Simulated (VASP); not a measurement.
A run of VASP 6.6.1 is set up as follows.

The input INCAR:

```
SYSTEM = AlNi3
ALGO     = Fast           ! electronic algorithm
EDIFF    = 1E-6           ! SCF threshold, eV
ENCUT    = 520            ! plane-wave cutoff, eV
GGA      = PS             ! functional
ISIF     = 2              ! what is computed and relaxed
ISMEAR   = 0              ! smearing method
ISPIN    = 2              ! spin polarisation
LASPH    = .True.         ! aspherical terms in the spheres
LCHARG   = .True.         ! write CHGCAR
LELF     = .True.         ! ELF
LMAXMIX  = 4              ! l up to which the mixer works
LORBIT   = 11             ! projections on sites
LREAL    = .False.        ! projectors in reciprocal space
LVHAR    = .True.       
LWAVE    = .False.        ! write WAVECAR
MAGMOM   = 0 0.27 0.27 0.27 ! initial moments
NBANDS   = 28             ! bands
NELM     = 150            ! most SCF steps
PREC     = Accurate       ! precision mode
SIGMA    = 0.1            ! smearing width, eV
```

Contents of KPOINTS:

```
k-points
0
Gamma
  12 12 12
  0 0 0
```

The input POSCAR:

```
AlNi3
1.0
    3.4769195108      0.0000000000      0.0000000000
    0.0000000000      3.4769195108      0.0000000000
    0.0000000000      0.0000000000      3.4769195108
Al Ni
1 3
Direct
    0.0000000000      0.0000000000      0.0000000000
    0.0000000000      0.5000000000      0.5000000000
    0.5000000000      0.0000000000      0.5000000000
    0.5000000000      0.5000000000      0.0000000000
```

Potentials or basis: VASP PAW PBE potentials, release 64 (Al, Ni).

Run with:

```sh
$ cat potpaw_PBE.64/Al/POTCAR potpaw_PBE.64/Ni/POTCAR > POTCAR
$ mpirun -np 1 vasp_std > vasp.out
```

(1) What does it give for the pressure?

(2) Estimate the net moment.

(3) Estimate the site moments.

Answers

(1) 8.0 GPa.

(2) 0.63 μB per cell.

(3) Al -0.01; Ni +0.22 μB.

Caveat: the cell stands under pressure; the PAW data sets were made with another functional, which shifts forces and pressure a little.

The PBEsol single point behind this (4 atoms in its input) needed 1.9 min on one MPI rank of Intel Xeon 6975P-C (Granite Rapids). The host was shared, so the time is rough.
